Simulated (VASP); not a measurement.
Wanted: the native input for a VASP 6.6.1 run.

- Task: single point
- Functional: RPBE
- Potentials or basis: VASP PAW PBE potentials, release 64 (Ni)
- Cutoff: 520 eV
- k mesh: 16 × 16 × 5
- Occupations: fermi-dirac, width 0.1 eV
- Spin: no spin polarisation
- Dipole correction: no
- Further INCAR settings: ALGO = Normal; EDIFF = 1e-06; NBANDS = 28

The structure of Ni lies in POSCAR:

```
Ni
1.0
    2.5730333096      0.0000000000      0.0000000000
   -1.2865166548      2.2283122109      0.0000000000
    0.0000000000      0.0000000000      8.4301678435
Ni
4
Direct
    0.0000000000      1.0000000000      0.0000000000
    0.0000000000      1.0000000000      0.5000000000
    0.3333333333      0.6666666667      0.2500000000
    0.6666666667      0.3333333333      0.7500000000
```

This cell differs from its parent crystal: volume scaled by 1.08.

These files were run (other wordings do the same):

INCAR

```
SYSTEM = Ni
  ALGO = Normal
  EDIFF = 1E-6
  ENCUT = 520
  GGA = RP
  ISIF = 2
  ISMEAR = -1
  LASPH = .TRUE.
  LCHARG = .FALSE.
  LREAL = .FALSE.
  LWAVE = .FALSE.
  NBANDS = 28
  NELM = 100
  PREC = Accurate
  SIGMA = 0.1
```

KPOINTS

```
k-points
0
G
  16 16 5
  0 0 0
```

Potentials or basis: VASP PAW PBE potentials, release 64 (Ni).

Run with:

```sh
$ cat potpaw_PBE.64/Ni/POTCAR > POTCAR
$ mpirun -np 1 vasp_std > vasp.out
```

It gave:

* Pressure: -11.0 GPa
* Band gap on the k mesh: zero (band 20 reaches 8.03 eV, above the bottom of band 21 at 7.55 eV)

Caveat: the PAW data sets were made with another functional, which shifts forces and pressure a little; the run has no spin polarisation.

It took 85 s on 1 thread of Intel(R) Xeon(R) Platinum 8488C (Sapphire Rapids) (shared host), peak memory 0.22 GiB.
